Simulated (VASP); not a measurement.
# MgZrH4 (P4/mmm) in VASP: a series of runs, part 2 of 2

VASP 6.6.1. The steps go on from the part before.

## 3. Single point, PBE

This run uses another cell than the first one, of 8.85 Å³/atom.

Input file INCAR:

```
SYSTEM = MgZrH4
PREC = Accurate
ENCUT = 600
EDIFF = 1E-6
ISMEAR = 0
SIGMA = 0.1
LREAL = .FALSE.
LASPH = .TRUE.
NELM = 120
ALGO = Normal
ISIF = 2
LWAVE = .FALSE.
LCHARG = .FALSE.
GGA = PE
NBANDS = 18
GGA_COMPAT = .FALSE.
```

Input file KPOINTS:

```
regular mesh
0
G
  6 6 4
  0 0 0
```

Input file POSCAR:

```
MgZrH4
1.0
    3.2408128716      0.0000000000      0.0000000000
    0.0000000000      3.2408128716      0.0000000000
    0.0000000000      0.0000000000      5.0558263120
Mg Zr H
1 1 4
Direct
    0.0000000000      0.0000000000      0.0000000000
    0.5000000000      0.5000000000      0.5000000000
    0.5000000000      0.0000000000      0.2417573597
    0.5000000000      0.0000000000      0.7582426403
    0.0000000000      0.5000000000      0.2417573597
    0.0000000000      0.5000000000      0.7582426403
```

Potentials or basis: VASP PAW PBE potentials, release 64 (Mg, Zr_sv, H).

Launch:

```bash
cat potpaw_PBE.64/Mg/POTCAR potpaw_PBE.64/Zr_sv/POTCAR potpaw_PBE.64/H/POTCAR > POTCAR
mpirun -np 1 vasp_std > vasp.out
```

OUTCAR:

```text
SYSTEM = MgZrH4
   PREC = Accurate
   ENCUT = 600
   EDIFF = 1E-6
   ISMEAR = 0
   LREAL = .FALSE.
   LASPH = .TRUE.
   NELM = 120
   ISIF = 2
   GGA = PE

 ion  position               nearest neighbor table
   1  0.000  0.000  0.000-   3 2.03   4 2.03   5 2.03   6 2.03   5 2.03   6 2.03   3 2.03   4 2.03
                             2 3.41   2 3.41   2 3.41   2 3.41   2 3.41   2 3.41   2 3.41   2 3.41
   2  0.500  0.500  0.500-   3 2.08   4 2.08   5 2.08   6 2.08   3 2.08   4 2.08   5 2.08   6 2.08
                             1 3.41   1 3.41   1 3.41   1 3.41   1 3.41   1 3.41   1 3.41   1 3.41
   3  0.500  0.000  0.242-   1 2.03   1 2.03   2 2.08   2 2.08
   4  0.500  0.000  0.758-   1 2.03   1 2.03   2 2.08   2 2.08
   5  0.000  0.500  0.242-   1 2.03   1 2.03   2 2.08   2 2.08
   6  0.000  0.500  0.758-   1 2.03   1 2.03   2 2.08   2 2.08

  LATTYP: Found a simple tetragonal cell.
 ALAT       =     3.2408128716
 C/A-ratio  =     1.5600488249

  Lattice vectors:

 A1 = (   3.2408128716,   0.0000000000,   0.0000000000)
 A2 = (   0.0000000000,   3.2408128716,   0.0000000000)
 A3 = (   0.0000000000,   0.0000000000,   5.0558263120)

Analysis of symmetry for initial positions (statically):
=====================================================================
 Subroutine PRICEL returns:
 Original cell was already a primitive cell.

 Routine SETGRP: Setting up the symmetry group for a
 simple tetragonal supercell.

 Subroutine GETGRP returns: Found 16 space group operations
 (whereof 16 operations were pure point group operations)
 out of a pool of 16 trial point group operations.

The static configuration has the point symmetry D_4h.

Analysis of symmetry for dynamics (positions and initial velocities):
=====================================================================
 Subroutine PRICEL returns:
 Original cell was already a primitive cell.

 Routine SETGRP: Setting up the symmetry group for a
 simple tetragonal supercell.
[... 136 lines left out ...]
  Thomas-Fermi vector in A             =   2.278173
   LORBIT       =      0    0 simple, 1 ext, 2 COOP (PROOUT), +10 PAW based schemes
   GGA     = PE    functional components
   LHFCALC =     F    Hartree Fock is set to
   AEXX    =    0.0000 exact exchange contribution
   IVDW    =     0    specifies the selected vdW correction
   LEPSILON=     F    determine dielectric tensor
   LRPA    =     F    only Hartree local field effects (RPA)
 non-spin polarized calculation
 Gauss-broadening in eV      SIGMA  =   0.10
  energy-cutoff  :      600.00
  volume of cell :       53.10
 maximum number of plane-waves:      1800
 NGX is ok and might be reduce to    28

 number of electron      17.9999998 magnetization

 Free energy of the ion-electron system (eV)
  ---------------------------------------------------
  ext. energy  EPLUGINS =         0.00000000
  ---------------------------------------------------
  free energy    TOTEN  =       -25.60031192 eV

  energy without entropy =      -25.59114111  energy(sigma->0) =      -25.59572652

 E-fermi :   5.9646     XC(G=0): -10.2502

 val. band max:        5.8717494978   @ k =   0.5000   0.3333   0.0000
 cond. band min:       5.9784226549   @ k =   0.5000   0.1667   0.2500
 fundamental gap:      0.1066731571
 Fermi energy:         5.9645775189

 k-point     1 :       0.0000    0.0000    0.0000
  band No.  band energies     occupation
      1     -43.1617      2.00000
      2     -21.2865      2.00000
      3     -20.9844      2.00000
      4     -20.9844      2.00000
      5      -4.0839      2.00000
      6       0.0357      2.00000
[... 481 lines left out ...]
      5      -1.3984      2.00000
      6       0.0177      2.00000
[... 10 lines left out ...]
     17      15.3642      0.00000
     18      15.3771      0.00000

 [... further k-points ...]

------------------------ aborting loop because EDIFF is reached ----------------------------------------

  FORCE on cell =-STRESS in cart. coord.  units (eV):
  Direction    XX          YY          ZZ          XY          YZ          ZX
  --------------------------------------------------------------------------------------
  -------------------------------------------------------------------------------------
  Total        0.6056648      0.6056648     -0.8495869      0.0000000      0.0000000     -0.0000000
  in kB       18.2743877     18.2743877    -25.6341143      0.0000000      0.0000000     -0.0000000
  external PRESSURE =       3.6382204 kB  Pullay stress =       0.0000000 kB

 VOLUME and BASIS-vectors are now :
 -----------------------------------------------------------------------------
  energy-cutoff  :      600.00
  volume of cell :       53.10
      direct lattice vectors                 reciprocal lattice vectors
     3.240812872  0.000000000  0.000000000     0.308564561  0.000000000  0.000000000
     0.000000000  3.240812872  0.000000000     0.000000000  0.308564561  0.000000000
     0.000000000  0.000000000  5.055826312     0.000000000  0.000000000  0.197791605

 POSITION                                       TOTAL-FORCE (eV/Angst)
 -----------------------------------------------------------------------------------
      0.00000      0.00000      0.00000         0.000000     -0.000000      0.000000
      1.62041      1.62041      2.52791         0.000000     -0.000000      0.000000
      1.62041      0.00000      1.22228         0.000000     -0.000000      0.125813
      1.62041      0.00000      3.83354         0.000000      0.000000     -0.125813
      0.00000      1.62041      1.22228         0.000000     -0.000000      0.125813
      0.00000      1.62041      3.83354        -0.000000      0.000000     -0.125813
 -----------------------------------------------------------------------------------
    total drift:                                0.000000      0.000000      0.000000

  FREE ENERGIE OF THE ION-ELECTRON SYSTEM (eV)
  ---------------------------------------------------
  free  energy   TOTEN  =       -25.6003119238 eV

  energy  without entropy=      -25.5911411146  energy(sigma->0) =      -25.59572652
```

OSZICAR:

```text
N       E                     dE             d eps       ncg     rms          rms(c)
DAV:   1     0.111141744968E+03    0.11114E+03   -0.94556E+03  1096   0.101E+03
DAV:   2    -0.200831716465E+02   -0.13122E+03   -0.12579E+03  1318   0.257E+02
DAV:   3    -0.274591227458E+02   -0.73760E+01   -0.73256E+01  1888   0.498E+01
DAV:   4    -0.275943738810E+02   -0.13525E+00   -0.13505E+00  1318   0.554E+00
DAV:   5    -0.275967000086E+02   -0.23261E-02   -0.23250E-02  1564   0.590E-01    0.169E+01
DAV:   6    -0.259654314458E+02    0.16313E+01   -0.17599E+00  1180   0.888E+00    0.665E+00
DAV:   7    -0.256142845908E+02    0.35115E+00   -0.78029E-01  1290   0.493E+00    0.121E+00
DAV:   8    -0.256000696586E+02    0.14215E-01   -0.64473E-02  1240   0.162E+00    0.487E-01
DAV:   9    -0.256003397153E+02   -0.27006E-03   -0.43675E-03  1324   0.469E-01    0.131E-01
DAV:  10    -0.256003167264E+02    0.22989E-04   -0.36006E-04  1400   0.147E-01    0.425E-02
DAV:  11    -0.256003116515E+02    0.50749E-05   -0.57038E-05  1240   0.465E-02    0.112E-02
DAV:  12    -0.256003119238E+02   -0.27232E-06   -0.54611E-06  1198   0.145E-02
   1 F= -.25600312E+02 E0= -.25595727E+02  d E =-.917081E-02
```

Wall time 33 s (1 thread of Intel Xeon (Emerald Rapids), shared host); peak memory 0.2 GiB.

Results:

```
Free energy            : -25.6003 eV
Pressure               : 0.4 GPa
Largest force          : 0.126 eV/Å
Band gap on the k mesh : zero (bands 9 and 10 overlap by 0.87 eV)
```

Forces in eV/Å, atoms in the order of the input:
```
Mg   0.000  0.000  0.000
Zr   0.000  0.000  0.000
H    0.000  0.000  0.126
H    0.000  0.000 -0.126
H    0.000  0.000  0.126
H    0.000  0.000 -0.126
```

Stress tensor (GPa, compression positive):
```
 1.83  0.00  0.00
 0.00  1.83  0.00
 0.00  0.00 -2.56
```

Levels at points of the mesh, in eV from the Fermi level:
```csv
k point,band 5,band 6,band 7,band 8,band 9,band 10,band 11,band 12,band 13,band 14
"(0.00, 0.00, 0.00)",-10.05,-5.93,-4.63,-2.49,-0.16,1.72,1.72,3.21,3.65,4.17
"(0.50, 0.00, 0.00)",-7.23,-6.51,-5.92,-3.35,-1.17,1.47,2.27,3.11,4.55,6.34
"(0.50, 0.50, 0.00)",-5.14,-5.14,-5.03,-5.03,-3.01,-0.69,3.64,4.10,4.78,5.97
"(0.00, 0.00, 0.50)",-8.65,-8.37,-4.22,-1.68,-0.81,1.43,1.43,3.66,3.96,5.61
"(0.50, 0.00, 0.50)",-7.36,-5.95,-5.65,-4.73,0.14,1.51,2.08,2.80,5.24,5.49
"(0.50, 0.50, 0.50)",-6.23,-6.23,-3.48,-3.48,-2.68,1.18,1.26,1.85,3.83,3.83
```

## 4. Single point, PBE

This run uses another cell than the first one, of 8.79 Å³/atom.

Input file INCAR:

```
  PREC = Accurate
  ENCUT = 600
  EDIFF = 1E-6
  ISMEAR = 0
  SIGMA = 0.15
  LREAL = F
  LASPH = T
  NELM = 120
  ALGO = Normal
  ISIF = 2
  LWAVE = F
  LCHARG = T
  GGA = PE
  LELF = T
  LVHAR = T
  NBANDS = 18
  GGA_COMPAT = F
```

Input file KPOINTS:

```
Automatic mesh
0
Gamma
  4 4 2
```

Input file POSCAR:

```
MgZrH4
1.0
    2.9563615179      0.0000000000      0.0000000000
    0.0000000000      2.9563615179      0.0000000000
    0.0000000000      0.0000000000      6.0367474874
Mg Zr H
1 1 4
Direct
    0.5000000000      0.5000000000      0.5000000000
    0.0000000000      0.0000000000      0.0000000000
    0.0000000000      0.0000000000      0.6595675914
    0.5000000000      0.5000000000      0.1498301534
    0.5000000000      0.5000000000      0.8501698466
    0.0000000000      0.0000000000      0.3404324086
```

Launch:

```bash
cat potpaw_PBE.64/Mg/POTCAR potpaw_PBE.64/Zr_sv/POTCAR potpaw_PBE.64/H/POTCAR > POTCAR
mpirun -np 1 vasp_std > vasp.out
```

Wall time 14 s (1 thread of Intel Xeon (Emerald Rapids), shared host); peak memory 0.18 GiB.

It converged, with:

| Item | Value |
| --- | --- |
| Free energy | -23.3103 eV |
| Pressure | -0.1 GPa |
| Largest force | 0.013 eV/Å |
| Band gap on the k mesh | zero (bands 9 and 10 overlap by 1.98 eV) |

Forces in eV/Å, atoms in the order of the input:
```
Mg   0.000  0.000  0.000
Zr   0.000  0.000  0.000
H    0.000  0.000  0.013
H    0.000  0.000 -0.005
H    0.000  0.000  0.005
H    0.000  0.000 -0.013
```

Levels at points of the mesh, in eV from the Fermi level:
| k point | band 7 | band 8 | band 9 | band 10 | band 11 | band 12 |
| --- | --- | --- | --- | --- | --- | --- |
| (0.00, 0.00, 0.00) | -6.49 | -2.26 | 0.15 | 0.58 | 2.47 | 2.47 |
| (0.50, 0.00, 0.00) | -5.67 | -2.95 | -2.20 | -0.57 | 1.18 | 2.41 |
| (0.50, 0.50, 0.00) | -2.46 | -1.30 | -1.30 | -1.12 | 0.51 | 0.51 |
| (0.00, 0.00, 0.50) | -4.87 | -2.47 | -2.25 | 2.42 | 2.42 | 4.36 |
| (0.50, 0.00, 0.50) | -6.12 | -4.63 | -2.09 | 0.36 | 1.18 | 3.16 |
| (0.50, 0.50, 0.50) | -3.00 | -2.74 | -1.75 | -1.75 | 2.64 | 2.64 |

Caveat: the k points lie up to 0.53 Å⁻¹ apart, too coarse for converged energies and pressures of a metal.

## 5. Overview

| task | cell | k mesh | smearing | gap on the mesh (eV) | pressure (GPa) | largest force (eV/Å) |
| --- | --- | --- | --- | --- | --- | --- |
| relaxation of cell and atoms | relaxed from a = 3.815, b = 3.815, c = 4.529 Å, 6 atoms, atomic positions A | 3 × 3 × 3 | gaussian 0.15 eV | 0.55 | 0.6 | 0.04 |
| single point | a = 3.241, b = 3.241, c = 5.056 Å, 6 atoms, atomic positions B | 6 × 6 × 4 | gaussian 0.1 eV | none | 0.4 | 0.13 |
| single point | a = 2.956, b = 2.956, c = 6.037 Å, 6 atoms, atomic positions C | 4 × 4 × 2 | gaussian 0.15 eV | none | -0.1 | 0.01 |

Alike in all rows: level PBE; potentials or basis VASP PAW PBE potentials, release 64 (Mg, Zr_sv, H); no spin polarisation; cutoff (eV) 600.

Caveats: some runs use coarse meshes; the volume moved by over 15 % at a fixed basis, so the end points are rough (at least some runs); the relaxation stopped at a loose force limit of 0.08 eV/Å, so its end isn't a converged minimum (at least some runs).

Absolute energies hang on the potentials; compare differences alone.

The gap in the log of VASP goes by the Fermi energy; the results here count the filled bands.